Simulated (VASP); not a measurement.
Here is a VASP 6.6.1 calculation.

Contents of INCAR:

```
ALGO     = Normal         # electronic algorithm
EDIFF    = 1E-7           # SCF threshold, eV
EDIFFG   = -0.04          # ionic threshold
ENCUT    = 600            # plane-wave cutoff, eV
GGA      = PE             # functional
GGA_COMPAT= F            
IBRION   = 2              # ionic algorithm
ISIF     = 3              # what is computed and relaxed
ISMEAR   = 0              # smearing method
LASPH    = T              # aspherical terms in the spheres
LCHARG   = F              # write CHGCAR
LMAXMIX  = 6              # l up to which the mixer works
LREAL    = F              # projectors in reciprocal space
LWAVE    = F              # write WAVECAR
NELM     = 200            # most SCF steps
NELMIN   = 4            
NSW      = 90             # ionic steps
PREC     = Accurate       # precision mode
SIGMA    = 0.1            # smearing width, eV
```

File KPOINTS:

```
k-points
0
Gamma
  4 4 4
```

POSCAR

```
TbSbO4
1.0
    0.0000000000      3.6618844200      3.6618844200
    3.6618844200      0.0000000000      3.6618844200
    3.6618844200      3.6618844200      0.0000000000
Tb Sb O
1 1 4
Direct
    0.0000000000      0.0000000000      0.0000000000
    0.2500000000      0.2500000000      0.2500000000
    0.6248739500      0.1253781600      0.6248739500
    0.6248739500      0.6248739500      0.1253781600
    0.6248739500      0.6248739500      0.6248739500
    0.1253781600      0.6248739500      0.6248739500
```

Potentials or basis: VASP PAW PBE potentials, release 64 (Tb_3, Sb, O), 4f in core.

Launch:

```bash
$ cat potpaw_PBE.64/Tb_3/POTCAR potpaw_PBE.64/Sb/POTCAR potpaw_PBE.64/O/POTCAR > POTCAR
$ mpirun -np 1 vasp_std > vasp.out
```

Task: What does it give for the band gap on the k mesh?

Result: Zero (bands 19 and 20 overlap by 0.53 eV).

Task: Predict the space group after relaxing (to 0.1 Å).

Result: F-43m (No. 216).

Task: Estimate the relaxed cell.

Result: a = 4.729 Å, b = 4.729 Å, c = 4.729 Å, α = 60.00°, β = 60.00°, γ = 60.00°.

Task: Estimate the relaxed volume.

Result: 12.46 Å³/atom.

Final structure:
```yaml
crystal:
  lattice:
    - [0.00000, 3.34394, 3.34394]
    - [3.34394, 0.00000, 3.34394]
    - [3.34394, 3.34394, 0.00000]
  atoms:
    - { symbol: Tb, position: [0.00000, 0.00000, 0.00000] }
    - { symbol: Sb, position: [0.25000, 0.25000, 0.25000] }
    - { symbol: O, position: [0.62631, 0.12106, 0.62631] }
    - { symbol: O, position: [0.62631, 0.62631, 0.12106] }
    - { symbol: O, position: [0.62631, 0.62631, 0.62631] }
    - { symbol: O, position: [0.12106, 0.62631, 0.62631] }
```

Caveat: the k points lie up to 0.41 Å⁻¹ apart in the final cell, too coarse for converged energies and pressures of a metal; the volume moved by over 15 % at a fixed basis, so the end points are rough; spin-orbit coupling is left out, which moves the levels of the heavy elements; the 4f electrons are frozen in the core, so they carry no moment and show no levels; the run has no spin polarisation. Spin polarisation is off, so any magnetic state and its effect on volume and gap are missing.

The PBE cell relaxation behind this (6 atoms in its input) took 3.8 min on one MPI rank of Intel Xeon 8259CL. The host was shared with other jobs, which can slow a run.
